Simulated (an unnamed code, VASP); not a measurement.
Cd3TeO2: VASP beside the unnamed code

The input INCAR:

```
PREC = Accurate
ENCUT = 600
EDIFF = 1E-6
ISMEAR = 0
SIGMA = 0.1
LREAL = F
LASPH = T
NELM = 100
ALGO = Normal
ISIF = 3
LWAVE = F
LCHARG = F
GGA = PE
IBRION = 2
NSW = 90
EDIFFG = -0.04
```

The input KPOINTS:

```
Automatic mesh
0
Gamma
  3 3 6
```

File POSCAR:

```
Cd3TeO2
1.0
    6.3389667700      0.0000000000      0.0000000000
   -3.1694833900      5.4897062600      0.0000000000
    0.0000000000      0.0000000000      3.4637852300
Cd Te O
3 1 2
Direct
    0.0000000000      0.5000000000      0.5000000000
    0.5000000000      0.0000000000      0.5000000000
    0.5000000000      0.5000000000      0.5000000000
    0.0000000000      0.0000000000      0.0000000000
    0.6666666700      0.3333333300      0.0000000000
    0.3333333300      0.6666666700      0.0000000000
```

Input for the unnamed code:

```yaml
crystal:
  lattice:
    - [6.33896677, 0.0, 0.0]
    - [-3.16948339, 5.48970626, 0.0]
    - [0.0, 0.0, 3.46378523]
  atoms:
    - { symbol: Cd, position: [0.0, 0.5, 0.5] }
    - { symbol: Cd, position: [0.5, 0.0, 0.5] }
    - { symbol: Cd, position: [0.5, 0.5, 0.5] }
    - { symbol: Te, position: [0.0, 0.0, 0.0] }
    - { symbol: O, position: [0.66666667, 0.33333333, 0.0] }
    - { symbol: O, position: [0.33333333, 0.66666667, 0.0] }
basis:
  ecutwfc: 420
kpoints:
  mp_grid: { grid: [3, 3, 6] }
hamiltonian:
  xc: pbe
scf:
  occupations: { method: gaussian, width: 0.1 }
  lower_state_search: "off"
output:
  forces: true
  stress: true
  eigenvalues: true
relax:
  adjacent_minimum: "off"
  f_tol: 0.04
  max_steps: 70
  cell: { stress_tol: 0.4 }
```

Change from the starting cell: species swapped into the PrB2Ru3 type (P6/mmm, No. 191).

Alike in both runs: task relaxation of cell and atoms; functional PBE; k mesh 3 × 3 × 6; occupations gaussian, width 0.1 eV; no spin polarisation.

```csv
,VASP,unnamed code
version,VASP 6.6.1,unnamed code
potentials or method,"VASP PAW PBE potentials, release 64 (Cd, Te, O)","scalar-relativistic, plane waves, PAW"
plane-wave cutoff (eV),600,420
valence electrons in the cell,54,88
```

```csv
,VASP,unnamed code,unnamed code less VASP
"gap on the k mesh at the Fermi level, each at its own relaxed structure (eV)",none,none,-
relaxed volume (Å³/atom),18.44,18.42,-0.018
relaxed length of the cell vector where the two differ most in proportion (Å),3.192,3.190,-0.0020
```

A gap of «none» marks a metal or a gap that the smearing closes. VASP's potentials hold 54 valence electrons a cell and the unnamed code's 88, so a difference there can come from the potentials and not from the codes.

The k mesh is coarse, so the values compare programs but aren't converged. Spin-orbit coupling is off throughout.

Time and hardware:

- unnamed code: 9.6 s of wall time on 1 thread of an AMD EPYC 9R45 (Zen 5), started by `dft run input.yaml --threads 1 --pin off --max-ram 2560MiB --backend cpu --events-out ev --progress --plain --runs-dir out`.

Each time is that of a single run on a shared host, so it is rough. The unnamed code's time covers its whole relaxation, of 5 steps. The unnamed code was a development build.
